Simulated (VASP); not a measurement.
# Si (Fd-3m) in VASP: dielectric tensor with PBE

Aim: the dielectric tensor of Si with PBE.

Everything below comes from runs of VASP 6.6.1. Logs are shortened: lines on timing, memory, paths and dates and some standing lists are left out, and cuts for length are marked.

## (1) The cell of the first run

The structure is cubic, space group Fd-3m (No. 227). The conventional cell has a = 5.427 Å, b = 5.427 Å, c = 5.427 Å, α = 90.00°, β = 90.00°, γ = 90.00°. Si (site symmetry -43m) has 4 Si at 2.35 Å within 3.1 Å.

## (2) Dielectric tensor, PBE

INCAR reads:

```
ALGO = Normal ; EDIFF = 1E-8
ENCUT = 400 ; GGA = PE
GGA_COMPAT = False ; ISIF = 2
ISMEAR = 0 ; LASPH = True
LCHARG = False ; LEPSILON = True
LREAL = False ; LWAVE = False
NELM = 120 ; PREC = Accurate
SIGMA = 0.01
```

KPOINTS reads:

```
k-points
0
Gamma
  7 7 7
```

POSCAR reads:

```
Si
1.0
    3.8375530000      0.0000000000      0.0000000000
    1.9187765000      3.3234183864      0.0000000000
    1.9187765000      1.1078061288      3.1333489036
Si
2
Direct
    0.7500000000      0.7500000000      0.7500000000
    0.5000000000      0.5000000000      0.5000000000
```

Potentials or basis: VASP PAW PBE potentials, release 64 (Si).

Command:

```
cat potpaw_PBE.64/Si/POTCAR > POTCAR
mpirun -np 1 vasp_std > vasp.out
```

OUTCAR:

```text
EDIFF = 1E-8
   ENCUT = 400
   GGA = PE
   ISIF = 2
   ISMEAR = 0
   LASPH = True
   LEPSILON = True
   LREAL = False
   NELM = 120
   PREC = Accurate

 ion  position               nearest neighbor table
   1  0.750  0.750  0.750-   2 2.35   2 2.35   2 2.35   2 2.35
   2  0.500  0.500  0.500-   1 2.35   1 2.35   1 2.35   1 2.35

  LATTYP: Found a face centered cubic cell.
 ALAT       =     5.4271194990

  Lattice vectors:

 A1 = (   3.8375530000,   0.0000000000,   0.0000000000)
 A2 = (   1.9187765000,   3.3234183864,   0.0000000000)
 A3 = (   1.9187765000,   1.1078061288,   3.1333489036)

Analysis of symmetry for initial positions (statically):
=====================================================================
 Subroutine PRICEL returns:
 Original cell was already a primitive cell.

 Routine SETGRP: Setting up the symmetry group for a
 face centered cubic supercell.

 Subroutine GETGRP returns: Found 48 space group operations
 (whereof 24 operations were pure point group operations)
 out of a pool of 48 trial point group operations.

The static configuration has the point symmetry T_d .
 The point group associated with its full space group is O_h .

Analysis of symmetry for dynamics (positions and initial velocities):
=====================================================================
 Subroutine PRICEL returns:
 Original cell was already a primitive cell.

 Routine SETGRP: Setting up the symmetry group for a
 face centered cubic supercell.

 Subroutine GETGRP returns: Found 48 space group operations
 (whereof 24 operations were pure point group operations)
 out of a pool of 48 trial point group operations.

The dynamic configuration has the point symmetry T_d .
 The point group associated with its full space group is O_h .

 Subroutine INISYM returns: Found 48 space group operations
 (whereof 24 operations are pure point group operations),
 and found     1 'primitive' translations

----------------------------------------------------------------------------------------

                                     Primitive cell

  volume of cell :      39.9621

  direct lattice vectors                    reciprocal lattice vectors
     3.837553000  0.000000000  0.000000000     0.260582720 -0.150447504 -0.106382450
     1.918776500  3.323418386  0.000000000     0.000000000  0.300895007 -0.106382450
     1.918776500  1.107806129  3.133348904     0.000000000  0.000000000  0.319147350

  length of vectors
     3.837553000  3.837553000  3.837553000     0.319147350  0.319147350  0.319147350

  position of ions in fractional coordinates (direct lattice)
     0.750000000  0.750000000  0.750000000
     0.500000000  0.500000000  0.500000000

  ion indices of the primitive-cell ions
   primitive index   ion index
                 1           1
                 2           2

----------------------------------------------------------------------------------------

 KPOINTS: k-points

Automatic generation of k-mesh.
 Grid dimensions read from file:
 generate k-points for:    7    7    7

 Generating k-lattice:

  Cartesian coordinates                     Fractional coordinates (reciprocal lattice)
     0.037226103 -0.021492501 -0.015197493     0.142857143  0.000000000 -0.000000000
     0.000000000  0.042985001 -0.015197493     0.000000000  0.142857143  0.000000000
     0.000000000  0.000000000  0.045592479     0.000000000  0.000000000  0.142857143

  Length of vectors
     0.045592479  0.045592479  0.045592479

  Shift w.r.t. Gamma in fractional coordinates (k-lattice)
     0.000000000  0.000000000  0.000000000

 Subroutine IBZKPT returns following result:
 ===========================================

 Found     20 irreducible k-points:

 Following reciprocal coordinates:
[... 67 lines left out ...]
   IVDW    =     0    specifies the selected vdW correction
   LEPSILON=     T    determine dielectric tensor
   LRPA    =     F    only Hartree local field effects (RPA)
 non-spin polarized calculation
 Gauss-broadening in eV      SIGMA  =   0.01
  energy-cutoff  :      400.00
  volume of cell :       39.96
 maximum number of plane-waves:       739
 NGX is ok and might be reduce to    28

--------------------------------------- Ionic step        1  -------------------------------------------

 number of electron       8.0000001 magnetization

 E-fermi :   5.9409     XC(G=0):  -9.4148

 val. band max:        5.8495962268   @ k =   0.0000   0.0000   0.0000
 cond. band min:       6.4186450163   @ k =   0.4286   0.4286   0.0000
 fundamental gap:      0.5690487895
 Fermi energy:         5.9409445079

 k-point     1 :       0.0000    0.0000    0.0000
  band No.  band energies     occupation
      1      -6.1222      2.00000
      2       5.8496      2.00000
      3       5.8496      2.00000
      4       5.8496      2.00000
      5       8.4148      0.00000
      6       8.4148      0.00000
      7       8.4148      0.00000
      8       9.2464      0.00000
[... 199 lines left out ...]
 k-point    20 :      -0.2857    0.4286    0.1429
  band No.  band energies     occupation
      1      -2.3742      2.00000
      2      -1.2988      2.00000
      3       1.6001      2.00000
      4       2.7476      2.00000
      5       8.5873      0.00000
      6      10.6896      0.00000
      7      11.5130      0.00000
      8      11.6480      0.00000

  FORCE on cell =-STRESS in cart. coord.  units (eV):
  Direction    XX          YY          ZZ          XY          YZ          ZX
  --------------------------------------------------------------------------------------
  -------------------------------------------------------------------------------------
  Total        0.5370659      0.5370659      0.5370659     -0.0000000     -0.0000000      0.0000000
  in kB       21.5322783     21.5322783     21.5322783     -0.0000000     -0.0000000      0.0000000
  external PRESSURE =      21.5322783 kB  Pullay stress =       0.0000000 kB

 VOLUME and BASIS-vectors are now :
 -----------------------------------------------------------------------------
  energy-cutoff  :      400.00
  volume of cell :       39.96
      direct lattice vectors                 reciprocal lattice vectors
     3.837553000  0.000000000  0.000000000     0.260582720 -0.150447504 -0.106382450
     1.918776500  3.323418386  0.000000000     0.000000000  0.300895007 -0.106382450
     1.918776500  1.107806129  3.133348904     0.000000000  0.000000000  0.319147350

 POSITION                                       TOTAL-FORCE (eV/Angst)
 -----------------------------------------------------------------------------------
      5.75633      3.32342      2.35001         0.000000     -0.000000     -0.000000
      3.83755      2.21561      1.56667        -0.000000      0.000000      0.000000
 -----------------------------------------------------------------------------------
    total drift:                               -0.000000     -0.000000      0.000000

  FREE ENERGIE OF THE ION-ELECTRON SYSTEM (eV)
  ---------------------------------------------------
  free  energy   TOTEN  =       -10.8341721722 eV

  energy  without entropy=      -10.8341721722  energy(sigma->0) =      -10.83417217

 HEAD OF MICROSCOPIC STATIC DIELECTRIC TENSOR (INDEPENDENT PARTICLE, excluding Hartree and local field effects)
 ------------------------------------------------------
          15.448722    -0.000000    -0.000000
           0.000000    15.448722     0.000000
           0.000000     0.000000    15.448722
 ------------------------------------------------------

 Free energy of the ion-electron system (eV)
  ---------------------------------------------------
  ---------------------------------------------------
  free energy    TOTEN  =        -1.63334892 eV

  energy without entropy =       -1.63334892

------------------------ aborting loop because EDIFF is reached ----------------------------------------

--------------------------------------- Ionic step        2  -------------------------------------------

------------------------ aborting loop because EDIFF is reached ----------------------------------------

--------------------------------------- Ionic step        3  -------------------------------------------

 Free energy of the ion-electron system (eV)
  ---------------------------------------------------
  ---------------------------------------------------
  free energy    TOTEN  =        -1.63334901 eV

  energy without entropy =       -1.63334901

------------------------ aborting loop because EDIFF is reached ----------------------------------------

 PIEZOELECTRIC TENSOR FIELD DIRECTION 3  (e Angst)
 -----------------------------------------------------------------------------
     0.00843 -0.00000 -0.00000           (  0.00001 -0.00000  0.00000)
     0.00000  0.00843  0.00000           ( -0.00000  0.00001 -0.00000)
     0.00000 -0.00000 -0.01786           (  0.00000 -0.00000 -0.00001)

 PIEZOELECTRIC TENSOR FIELD DIRECTION 3  (C/m^2)
 -----------------------------------------------------------------------------
     0.00338 -0.00000 -0.00000
     0.00000  0.00338  0.00000
     0.00000 -0.00000 -0.00716

 MACROSCOPIC STATIC DIELECTRIC TENSOR (including local field effects in DFT)
 ------------------------------------------------------
          14.818278     0.000000     0.000000
           0.000000    14.818278     0.000000
          -0.000000     0.000000    14.818278
 ------------------------------------------------------

 PIEZOELECTRIC TENSOR (including local field effects)  for field in x, y, z        (e  Angst)
          XX          YY          ZZ          XY          YZ          ZX
  --------------------------------------------------------------------------------
  x     0.00000     0.00000     0.00000     0.00000    -0.00000    -0.00000
  y     0.00000     0.00000     0.00000     0.00000     0.00000     0.00000
  z    -0.00000    -0.00000    -0.00000     0.00000     0.00000     0.00000

 PIEZOELECTRIC TENSOR (including local field effects)  for field in x, y, z        (C/m^2)
          XX          YY          ZZ          XY          YZ          ZX
  --------------------------------------------------------------------------------
  x     0.00000     0.00000     0.00000     0.00000    -0.00000    -0.00000
  y     0.00000     0.00000     0.00000     0.00000     0.00000     0.00000
  z    -0.00000    -0.00000    -0.00000     0.00000     0.00000     0.00000

 BORN EFFECTIVE CHARGES (including local field effects) (in |e|, cummulative output)
 ---------------------------------------------------------------------------------
 ion    1
    1     0.00000     0.00000     0.00000
    2     0.00000     0.00000     0.00000
    3    -0.00000    -0.00000    -0.00000
 ion    2
    1    -0.00000    -0.00000     0.00000
    2    -0.00000    -0.00000    -0.00000
    3     0.00000     0.00000     0.00000
```

It took 96 s on 1 thread of Intel Xeon 8481C, shared host; peak memory 0.18 GiB.

What came out:

- Band gap on the k mesh: 0.57 eV (least direct gap 2.57 eV)
- Electronic dielectric tensor (diagonal): 14.82
- Born charges (mean of the diagonal): Si +0.00 e

Levels at points of the mesh, in eV from the valence-band top:
| k point | band 1 | band 2 | band 3 | band 4 | band 5 | band 6 | band 7 | band 8 |
| --- | --- | --- | --- | --- | --- | --- | --- | --- |
| (0.00, 0.00, 0.00) | -11.97 | 0.00 | 0.00 | 0.00 | 2.57 | 2.57 | 2.57 | 3.40 |

Electronic dielectric tensor:
```
14.82  0.00  0.00
 0.00 14.82  0.00
 0.00  0.00 14.82
```

Born effective charge tensors (e):
atom 1, Si
```
0.00 0.00 0.00
0.00 0.00 0.00
0.00 0.00 0.00
```
atom 2, Si
```
0.00 0.00 0.00
0.00 0.00 0.00
0.00 0.00 0.00
```

Caveat: the gap is small at this level, which inflates the dielectric constant; an odd mesh through Γ misses points on the zone boundary, where band edges can lie.
